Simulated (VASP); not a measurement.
A run of VASP 6.6.1:

File INCAR:

```
  PREC = Accurate
  ENCUT = 400
  EDIFF = 1E-6
  ISMEAR = 0
  SIGMA = 0.1
  LREAL = F
  LASPH = T
  NELM = 120
  ALGO = Normal
  ISIF = 2
  LWAVE = F
  LCHARG = T
  LDIPOL = T
  IDIPOL = 3
  DIPOL = 0.5 0.5 0.389
  GGA = PE
  IVDW = 12
  LELF = T
  LVHAR = T
  LVACPOTAV = T
  NBANDS = 35
  GGA_COMPAT = F
  NELMDL = -8
```

The input KPOINTS:

```
Automatic mesh
0
Gamma
  12 12 1
```

File POSCAR:

```
WSe2
1.0
    3.2437930916      0.0000000000      0.0000000000
   -1.6218965458      2.8092072219      0.0000000000
    0.0000000000      0.0000000000     24.4567227033
W Se
2 4
Direct
    0.0000000000      0.0000000000      0.2551110691
    0.3333333333     -0.3333333333      0.5232729742
    0.3333333333      0.6666666667      0.3262236502
    0.6666666667      0.3333333333      0.1839984880
    0.6666666667      0.3333333333      0.5943855552
    1.0000000000      0.0000000000      0.4521603931
```

Potentials or basis: VASP PAW PBE potentials, release 64 (W_sv, Se).

Run with:

```sh
$ cat potpaw_PBE.64/W_sv/POTCAR potpaw_PBE.64/Se/POTCAR > POTCAR
$ mpirun -np 1 vasp_std > vasp.out
```

Hardware: 1 thread of Intel Xeon 8481C, on a shared host.

**Question.** Estimate the wall time of this run.

**Answer.** Wall time 2.1 min on 1 thread of Intel Xeon 8481C, with other jobs on the host, peak memory 0.34 GiB. Counts: scf iterations 26, k points 19.
